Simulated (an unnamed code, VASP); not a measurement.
Zn3CdTe4: VASP beside the unnamed code

```xyz
8
Lattice="4.4307 0.0000 0.0000 -2.2154 3.8371 0.0000 0.0000 0.0000 14.6322" Properties=species:S:1:pos:R:3 pbc="T T T"
Zn    0.0000    2.5581    7.3174
Zn    2.2154    1.2790    3.7599
Zn    2.2154    1.2790   10.8695
Cd    0.0000    2.5581    0.0520
Te    0.0000    2.5581    2.8919
Te    0.0000    2.5581   10.0004
Te    2.2154    1.2790    6.4442
Te    2.2154    1.2790   13.5354
```

Alike in both runs: task relaxation of cell and atoms; functional PBE; k mesh 6 × 6 × 2; occupations gaussian, width 0.02 eV; no spin polarisation.

|  | VASP | unnamed code |
| --- | --- | --- |
| version | VASP 6.6.1 | unnamed code |
| potentials or method | VASP PAW PBE potentials, release 64 (Zn, Cd, Te), cutoff 600 eV | scalar-relativistic, plane waves, PAW |
| valence electrons in the cell | 72 | 120 |

The unnamed code gave:

- gap on the k mesh at the Fermi level, each at its own relaxed structure (eV): 0.77
- relaxed volume (Å³/atom): 31.15
- relaxed length of the cell vector where the two differ most (Å): 4.432

What did VASP give for the same quantities?

gap on the k mesh at the Fermi level, each at its own relaxed structure (eV): 0.76; relaxed volume (Å³/atom): 31.20; relaxed length of the cell vector where the two differ most (Å): 4.434.

VASP's potentials hold 72 valence electrons a cell and the unnamed code's 120, so a difference there can come from the potentials and not from the codes.

Neither program's run includes spin-orbit coupling.

Cost of the runs:

- unnamed code: 65 s of wall time on 1 thread of an Intel Xeon 6975P-C (Granite Rapids), started by `dft run input.yaml --threads 1 --pin off --max-ram 2560MiB --backend cpu --events-out ev --progress --plain --runs-dir out`.

Each time is that of a single run on a host shared with other jobs, which can slow it. The unnamed code's time covers its whole relaxation, of 4 steps. The unnamed code was a development build.
